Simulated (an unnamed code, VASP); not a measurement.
## One calculation of Nb2SiB2, two programs

```
CELL_PARAMETERS angstrom
4.05876 0.00000 0.00000
-2.02938 3.51499 0.00000
0.00000 0.00000 4.62725
ATOMIC_POSITIONS crystal
Nb 0.33333 0.66667 0.24199
Nb 0.66667 0.33333 0.75801
Si 0.00000 0.00000 0.50000
B 0.33333 0.66667 0.74864
B 0.66667 0.33333 0.25136
```

Change from the starting cell: species swapped into the Ce2SeO2 type (P-3m1, No. 164).

Alike in both runs: functional PBE; k mesh 6 × 6 × 4; occupations gaussian, width 0.1 eV; no spin polarisation.

The unnamed code relaxed the structure, and its values are those at the end. VASP's run is a single point on that final structure, the one shown.

|  | VASP | unnamed code |
| --- | --- | --- |
| version | VASP 6.6.1 | unnamed code |
| potentials or method | VASP PAW PBE potentials, release 64 (Nb_sv, Si, B) | scalar-relativistic, plane waves, PAW |
| plane-wave cutoff (eV) | 520 | 420 |
| valence electrons in the cell | 36 | 36 |

```csv
,VASP,unnamed code,unnamed code less VASP
gap on the k mesh at the Fermi level (eV),none,none,-
pressure (GPa),-0.2,0.1,+0.26
```

A gap of «none» marks a metal or a gap that the smearing closes.

Cost of the runs:

|  | unnamed code | VASP |
| --- | --- | --- |
| wall time | 48 s | not given |
| run on | 1 thread | 1 core |
| processor | Intel Xeon Platinum 8259CL (Skylake/Cascade Lake) | Intel Xeon 8259CL |
| launch command | `dft run input.yaml --threads 1 --pin off --max-ram 2560MiB --backend cpu --events-out ev --progress --plain --runs-dir out` | `mpirun -np 1 vasp_std > vasp.out` |

Each run was timed once on a host shared with other jobs, which can slow it. The unnamed code's time covers its whole relaxation, of 14 steps. The unnamed code was a development build.
